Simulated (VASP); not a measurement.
GaAs: single point with LDA

System: GaAs, a slab with vacuum.

```
Ga As
1.0
     3.83300    0.00000    0.00000
    -1.91650    3.31948    0.00000
     0.00000    0.00000   28.00000
Ga As
1 1
Cartesian
  0.0000 2.2130 14.4285
  1.9165 1.1065 13.5715
```

- Program: VASP 6.6.1
- Task: single point
- Functional: LDA
- Potentials or basis: VASP PAW LDA potentials, release 64 (Ga_d, As)
- Cutoff: 400 eV
- k mesh: 12 × 12 × 1
- Occupations: gaussian, width 0.02 eV
- Spin: no spin polarisation
- Dipole correction: yes
- Further INCAR settings: ALGO = Normal; EDIFF = 1e-06; NBANDS = 16; NELMDL = -8

```json
{"Largest force": "0.968 eV/Å", "Band gap on the k mesh": "0.67 eV (least direct gap 1.32 eV)"}
```

Forces on the atoms (eV/Å):
```
Ga   0.000  0.000 -0.968
As   0.000  0.000  0.968
```

Levels at points of the mesh, in eV from the valence-band top:
```
           k point  band 6  band 7  band 8  band 9  band 10  band 11  band 12  band 13
(0.00, 0.00, 0.00)  -12.01   -3.88    0.00    0.00     1.32     2.48     4.00     4.39
(0.50, 0.00, 0.00)  -10.24   -6.50   -1.64   -1.56     0.67     2.57     5.16     6.42
```

Wall time 110 s on 1 thread of Intel(R) Xeon(R) Processor (Emerald Rapids), on a shared host, peak memory 0.33 GiB.

Caveat: semilocal functionals underestimate gaps, and a narrow one can read as zero.
